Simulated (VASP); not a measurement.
Here is a VASP 6.6.1 calculation.

File INCAR:

```
  PREC = Accurate
  ENCUT = 520
  EDIFF = 1E-7
  ISMEAR = 0
  SIGMA = 0.1
  LREAL = False
  LASPH = True
  NELM = 100
  ALGO = Fast
  ISIF = 2
  LWAVE = False
  LCHARG = False
  GGA = PS
  NBANDS = 22
```

Contents of KPOINTS:

```
regular mesh
0
Gamma
  12 12 12
```

File POSCAR:

```
Bi
1.0
    2.2456074166      1.2965020465      3.8238652470
   -2.2456074166      1.2965020465      3.8238652470
    0.0000000000     -2.5930040929      3.8238652470
Bi
2
Direct
    0.2382089528      0.2382089528      0.2382089528
    0.7617910472      0.7617910472      0.7617910472
```

Potentials or basis: VASP PAW PBE potentials, release 64 (Bi_d).

The run is started by

```console
$ cat potpaw_PBE.64/Bi_d/POTCAR > POTCAR
$ mpirun -np 1 vasp_std > vasp.out
```

**Question.** What does it give for the band gap on the k mesh?

**Answer.** Zero (bands 15 and 16 overlap by 0.23 eV).

**Question.** What does it give for the pressure?

**Answer.** 1.2 GPa.

Stress tensor (GPa, compression positive):
```
1.27 0.00 0.00
0.00 1.27 0.00
0.00 0.00 1.15
```

Caveat: the PAW data sets were made with another functional, which shifts forces and pressure a little; spin-orbit coupling is left out, which moves the levels of the heavy elements.

Timing: the PBEsol single point behind this (2 atoms in its input) took 2.1 min of wall time on one MPI rank of Intel Xeon 6975P-C (Granite Rapids). The host was shared with other jobs, which can slow a run.
